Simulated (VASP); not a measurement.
# BAs (I-4m2) in VASP: notebook, part 2 of 2

VASP 6.6.1.

### Step 4. Single point, r2SCAN (strain +0.040 along x and y, -0.080 along z)

File POSCAR:

```
BAs
1.0
    0.0000000000      2.4875938840      2.2005638205
    2.4875938840      0.0000000000      2.2005638205
    2.4875938840      2.4875938840      0.0000000000
B As
1 1
Direct
    0.0000000000      0.0000000000      0.0000000000
    0.7500000000      0.7500000000      0.7500000000
```

File INCAR.step1:

```
PREC = Accurate
ENCUT = 520
ISMEAR = 0
SIGMA = 0.05
LREAL = False
LASPH = True
NELM = 80
NBANDS = 11
GGA = PE
ALGO = Normal
EDIFF = 1E-4
LWAVE = True
LCHARG = False
```

File INCAR.step2:

```
PREC = Accurate
ENCUT = 520
EDIFF = 1E-6
ISMEAR = 0
SIGMA = 0.05
LREAL = False
LASPH = True
NELM = 80
ALGO = Normal
ISIF = 2
LWAVE = False
LCHARG = True
METAGGA = R2SCAN
LMIXTAU = True
LELF = True
LVHAR = True
NBANDS = 11
ISTART = 1
```

File KPOINTS:

```
regular mesh
0
Gamma
  10 10 10
```

Potentials or basis: VASP PAW PBE potentials, release 64 (B, As).

Run with:

```
$ cat potpaw_PBE.64/B/POTCAR potpaw_PBE.64/As/POTCAR > POTCAR
$ cp INCAR.step1 INCAR
$ mpirun -np 1 vasp_std > vasp.out
$ cp INCAR.step2 INCAR
$ mpirun -np 1 vasp_std > vasp.out
```

OUTCAR:

```text
PREC = Accurate
   ENCUT = 520
   EDIFF = 1E-6
   ISMEAR = 0
   LREAL = False
   LASPH = True
   NELM = 80
   ISIF = 2
   METAGGA = R2SCAN
   ISTART = 1

 ion  position               nearest neighbor table
   1  0.000  0.000  0.000-   2 2.07   2 2.07   2 2.07   2 2.07
   2  0.750  0.750  0.750-   1 2.07   1 2.07   1 2.07   1 2.07

  LATTYP: Found a body centered tetragonal cell.
 ALAT       =     3.5179890084
 C/A-ratio  =     1.2510350744

  Lattice vectors:

 A1 = (   0.0000000000,  -2.4875938840,  -2.2005638205)
 A2 = (   0.0000000000,   2.4875938840,  -2.2005638205)
 A3 = (   2.4875938840,   0.0000000000,   2.2005638205)

Analysis of symmetry for initial positions (statically):
=====================================================================
 Subroutine PRICEL returns:
 Original cell was already a primitive cell.

 Routine SETGRP: Setting up the symmetry group for a
 body centered tetragonal supercell.

 Subroutine GETGRP returns: Found  8 space group operations
 (whereof  8 operations were pure point group operations)
 out of a pool of 16 trial point group operations.

The static configuration has the point symmetry D_2d.

Analysis of symmetry for dynamics (positions and initial velocities):
=====================================================================
 Subroutine PRICEL returns:
 Original cell was already a primitive cell.

 Routine SETGRP: Setting up the symmetry group for a
 body centered tetragonal supercell.

 Subroutine GETGRP returns: Found  8 space group operations
 (whereof  8 operations were pure point group operations)
 out of a pool of 16 trial point group operations.

The dynamic configuration has the point symmetry D_2d.

 Subroutine INISYM returns: Found  8 space group operations
 (whereof  8 operations are pure point group operations),
 and found     1 'primitive' translations

----------------------------------------------------------------------------------------

                                     Primitive cell

  volume of cell :      27.2347
[... 118 lines left out ...]
   LEPSILON=     F    determine dielectric tensor
   LRPA    =     F    only Hartree local field effects (RPA)
 non-spin polarized calculation
 Gauss-broadening in eV      SIGMA  =   0.05
  energy-cutoff  :      520.00
  volume of cell :       27.23
 maximum number of plane-waves:       756
 NGX is ok and might be reduce to    28

 number of electron       8.0000000 magnetization

 Free energy of the ion-electron system (eV)
  ---------------------------------------------------
  ext. energy  EPLUGINS =         0.00000000
  ---------------------------------------------------
  free energy    TOTEN  =       -22.08913960 eV

  energy without entropy =      -22.08907909  energy(sigma->0) =      -22.08910935

 E-fermi :   6.3226     XC(G=0): -11.1494

 val. band max:        6.3217779241   @ k =   0.4000   0.4000   0.0000
 cond. band min:       6.5890730855   @ k =   0.3000   0.3000   0.0000
 fundamental gap:      0.2672951614
 Fermi energy:         6.3226015752

 k-point     1 :       0.0000    0.0000    0.0000
  band No.  band energies     occupation
      1     -10.1113      2.00000
      2       5.6719      2.00000
      3       5.6719      2.00000
      4       6.7777      0.00000
      5       9.0038      0.00000
      6       9.8826      0.00000
      7       9.8826      0.00000
      8      11.0512      0.00000
      9      16.5195      0.00000
     10      17.8472      0.00000
     11      20.0673      0.00000
[... 309 lines left out ...]
 k-point    24 :       0.4000    0.3000    0.0000
  band No.  band energies     occupation
      1      -6.9175      2.00000
      2      -0.3690      2.00000
      3       1.6785      2.00000
      4       1.6846      2.00000
      5       6.8707      0.00000
      6       9.2399      0.00000
      7      15.4649      0.00000
      8      15.4653      0.00000
      9      19.6521      0.00000
     10      21.9713      0.00000
     11      23.4572      0.00000

 [... further k-points ...]

------------------------ aborting loop because EDIFF is reached ----------------------------------------

  FORCE on cell =-STRESS in cart. coord.  units (eV):
  Direction    XX          YY          ZZ          XY          YZ          ZX
  --------------------------------------------------------------------------------------
  -------------------------------------------------------------------------------------
  Total       -1.1257218     -1.1257218      2.6493865      0.0000000     -0.0000000      0.0000000
  in kB      -66.2245083    -66.2245083    155.8593921      0.0000000     -0.0000000      0.0000000
  external PRESSURE =       7.8034585 kB  Pullay stress =       0.0000000 kB

 VOLUME and BASIS-vectors are now :
 -----------------------------------------------------------------------------
  energy-cutoff  :      520.00
  volume of cell :       27.23
      direct lattice vectors                 reciprocal lattice vectors
     0.000000000  2.487593884  2.200563821    -0.200997439  0.200997439  0.227214496
     2.487593884  0.000000000  2.200563821     0.200997439 -0.200997439  0.227214496
     2.487593884  2.487593884  0.000000000     0.200997439  0.200997439 -0.227214496

 POSITION                                       TOTAL-FORCE (eV/Angst)
 -----------------------------------------------------------------------------------
      0.00000      0.00000      0.00000         0.000000     -0.000000     -0.000000
      3.73139      3.73139      3.30085         0.000000      0.000000      0.000000
 -----------------------------------------------------------------------------------
    total drift:                               -0.000000     -0.000000      0.000000

  FREE ENERGIE OF THE ION-ELECTRON SYSTEM (eV)
  ---------------------------------------------------
  free  energy   TOTEN  =       -22.0891396033 eV

  energy  without entropy=      -22.0890790912  energy(sigma->0) =      -22.08910935
```

OUTCAR.step1:

```text
PREC = Accurate
   ENCUT = 520
   ISMEAR = 0
   LREAL = False
   LASPH = True
[... 559 lines left out ...]
      0.00000      0.00000      0.00000         0.000000     -0.000000     -0.000000
      3.73139      3.73139      3.30085        -0.000000      0.000000      0.000000
 -----------------------------------------------------------------------------------
    total drift:                               -0.000000     -0.000000      0.000000

  FREE ENERGIE OF THE ION-ELECTRON SYSTEM (eV)
  ---------------------------------------------------
  free  energy   TOTEN  =       -11.2535418976 eV

  energy  without entropy=      -11.2534216262  energy(sigma->0) =      -11.25348176
```

OSZICAR.step1:

```text
N       E                     dE             d eps       ncg     rms          rms(c)
DAV:   1     0.118906197549E+02    0.11891E+02   -0.37473E+03  2244   0.639E+02
DAV:   2    -0.111809750159E+02   -0.23072E+02   -0.22006E+02  3042   0.103E+02
DAV:   3    -0.118700125920E+02   -0.68904E+00   -0.68754E+00  2784   0.165E+01
DAV:   4    -0.118717208309E+02   -0.17082E-02   -0.17082E-02  2484   0.951E-01
DAV:   5    -0.118717233949E+02   -0.25640E-05   -0.25640E-05  2720   0.389E-02    0.488E+00
DAV:   6    -0.113159550600E+02    0.55577E+00   -0.15761E+00  2364   0.505E+00    0.237E+00
DAV:   7    -0.112601225407E+02    0.55833E-01   -0.17763E-01  2677   0.208E+00    0.989E-01
DAV:   8    -0.112531376434E+02    0.69849E-02   -0.19528E-02  2489   0.785E-01    0.102E-01
DAV:   9    -0.112534064453E+02   -0.26880E-03   -0.77250E-04  2601   0.160E-01    0.573E-02
DAV:  10    -0.112535378070E+02   -0.13136E-03   -0.17288E-04  2414   0.810E-02    0.122E-02
DAV:  11    -0.112535418976E+02   -0.40906E-05   -0.36543E-06  1149   0.134E-02
   1 F= -.11253542E+02 E0= -.11253482E+02  d E =-.120271E-03
```

It took 2 min on 1 thread of AMD EPYC 7R13 (Zen 3), shared host; peak memory 0.15 GiB.

Results:

- Free energy: -22.0891 eV
- Pressure: 0.8 GPa
- Band gap on the k mesh: zero (bands 4 and 5 overlap by 0.46 eV)

Caveat: the cell differs from its parent crystal (strain +0.040 along x and y, -0.080 along z); the stress differs along the axes, from -7 to 16 GPa; semilocal functionals underestimate gaps, and a narrow one can read as zero; the PAW data sets were made with another functional, which shifts forces and pressure a little.

### Step 5. Single point, r2SCAN (strain +0.040 along x and y, -0.040 along z)

File POSCAR:

```
BAs
1.0
    0.0000000000      2.4875938840      2.2962405084
    2.4875938840      0.0000000000      2.2962405084
    2.4875938840      2.4875938840      0.0000000000
B As
1 1
Direct
    0.0000000000      0.0000000000      0.0000000000
    0.7500000000      0.7500000000      0.7500000000
```

File INCAR.step1:

```
SYSTEM = BAs
PREC = Accurate
ENCUT = 520
ISMEAR = 0
SIGMA = 0.05
LREAL = .FALSE.
LASPH = .TRUE.
NELM = 60
NBANDS = 11
GGA = PE
ALGO = Normal
EDIFF = 1E-4
LWAVE = .TRUE.
LCHARG = .FALSE.
```

File INCAR.step2:

```
SYSTEM = BAs
PREC = Accurate
ENCUT = 520
EDIFF = 1E-7
ISMEAR = 0
SIGMA = 0.05
LREAL = .FALSE.
LASPH = .TRUE.
NELM = 60
ALGO = Normal
ISIF = 2
LWAVE = .FALSE.
LCHARG = .TRUE.
METAGGA = R2SCAN
LMIXTAU = .TRUE.
LELF = .TRUE.
LVHAR = .TRUE.
NBANDS = 11
ISTART = 1
```

File KPOINTS:

```
regular mesh
0
G
  10 10 10
  0 0 0
```

Run with:

```
$ cat potpaw_PBE.64/B/POTCAR potpaw_PBE.64/As/POTCAR > POTCAR
$ cp INCAR.step1 INCAR
$ mpirun -np 1 vasp_std > vasp.out
$ cp INCAR.step2 INCAR
$ mpirun -np 1 vasp_std > vasp.out
```

It took 2.1 min on 1 thread of AMD EPYC 7R13 (Zen 3), shared host; peak memory 0.16 GiB.

The run converged. Its results:

```
Free energy            : -22.1662 eV
Pressure               : -4.8 GPa
Band gap on the k mesh : 0.23 eV (least direct gap 2.57 eV)
```

Stress tensor (GPa, compression positive):
```
-9.82  0.00  0.00
 0.00 -9.82  0.00
 0.00  0.00  5.36
```

Levels at points of the mesh, in eV from the valence-band top:
```tsv
k point	band 1	band 2	band 3	band 4	band 5	band 6	band 7	band 8	band 9
(0.00, 0.00, 0.00)	-16.25	-0.74	-0.74	0.00	2.57	3.14	3.14	4.04	9.70
(0.50, 0.00, 0.00)	-13.37	-9.41	-2.80	-1.90	1.95	4.21	5.12	9.07	12.56
(0.50, 0.50, 0.00)	-11.60	-8.86	-5.10	-5.10	0.57	0.60	11.28	11.28	13.43
(0.50, 0.00, 0.50)	-12.22	-9.51	-4.40	-4.27	1.52	1.60	10.49	11.44	12.50
```

Caveat: the cell differs from its parent crystal (strain +0.040 along x and y, -0.040 along z); the stress differs along the axes, from -10 to 5 GPa; semilocal functionals underestimate gaps, and a narrow one can read as zero; the PAW data sets were made with another functional, which shifts forces and pressure a little.

### Step 6. Overview

| cell | gap on the mesh (eV) | pressure (GPa) |
| --- | --- | --- |
| a = 3.316, b = 3.316, c = 3.383 Å, angles 59.3, 59.3, 61.3°, 2 atoms | 0.68 | 6.6 |
| a = 3.456, b = 3.456, c = 3.247 Å, angles 62.0, 62.0, 56.0°, 2 atoms | 0.43 | 1.0 |
| a = 3.321, b = 3.321, c = 3.518 Å, angles 58.0, 58.0, 64.0°, 2 atoms | none | 0.8 |
| a = 3.385, b = 3.385, c = 3.518 Å, angles 58.7, 58.7, 62.6°, 2 atoms | 0.23 | -4.8 |

Alike in all rows: task single point; level r2SCAN; potentials or basis VASP PAW PBE potentials, release 64 (B, As); no spin polarisation; k mesh 10 × 10 × 10; cutoff (eV) 520; smearing gaussian 0.05 eV.

Caveats: semilocal functionals underestimate gaps, and a narrow one can read as zero; the PAW data sets were made with another functional, which shifts forces and pressure a little; the stress differs along the axes, from 4 to 12 GPa (at least some runs); the stress differs along the axes, from -20 to 11 GPa (at least some runs); the stress differs along the axes, from -7 to 16 GPa (at least some runs); the stress differs along the axes, from -10 to 5 GPa (at least some runs).

Total energies depend on the potentials used, so only differences within one code and one set of settings carry meaning.

The gap in the log of VASP goes by the Fermi energy; the results here count the filled bands.